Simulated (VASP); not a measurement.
Yb: single point with r2SCAN

Yb:

```xyz
1
Lattice="-2.0387 2.0387 2.0387 2.0387 -2.0387 2.0387 2.0387 2.0387 -2.0387" Properties=species:S:1:pos:R:3 pbc="T T T"
Yb    0.0000    0.0000    0.0000
```

This isn't the form of Yb at room conditions, which is fcc.

| Property | Result |
| --- | --- |
| Program | VASP 6.6.1 |
| Task | single point |
| Functional | r2SCAN |
| Potentials or basis | VASP PAW PBE potentials, release 64 (Yb) |
| Cutoff | 520 eV |
| k mesh | 12 × 12 × 12 |
| Occupations | fermi-dirac, width 0.1 eV |
| Spin | no spin polarisation |
| Dipole correction | no |
| Further INCAR settings | ALGO = Normal; EDIFF = 1e-06; NBANDS = 18 |

- Pressure: 0.0 GPa
- Band gap on the k mesh: zero (bands 12 and 13 overlap by 0.82 eV)

Levels at points of the mesh, in eV from the Fermi level:
```csv
k point,band 9,band 10,band 11,band 12,band 13,band 14,band 15,band 16
"(0.00, 0.00, 0.00)",-0.46,-0.46,-0.46,-0.45,3.30,3.30,3.30,5.25
"(0.50, 0.00, 0.00)",-0.48,-0.46,-0.46,-0.45,0.61,1.47,5.09,6.09
"(0.50, 0.50, 0.50)",-0.56,-0.56,-0.41,-0.41,-0.41,5.84,5.84,5.84
```

It took 120 s on 1 thread of Intel(R) Xeon(R) 6975P-C (Granite Rapids) (shared host), peak memory 0.21 GiB.

Caveat: the PAW data sets were made with another functional, which shifts forces and pressure a little; spin-orbit coupling is left out, which moves the levels of the heavy elements. Spin polarisation is off, so any magnetic state and its effect on volume and gap are missing.
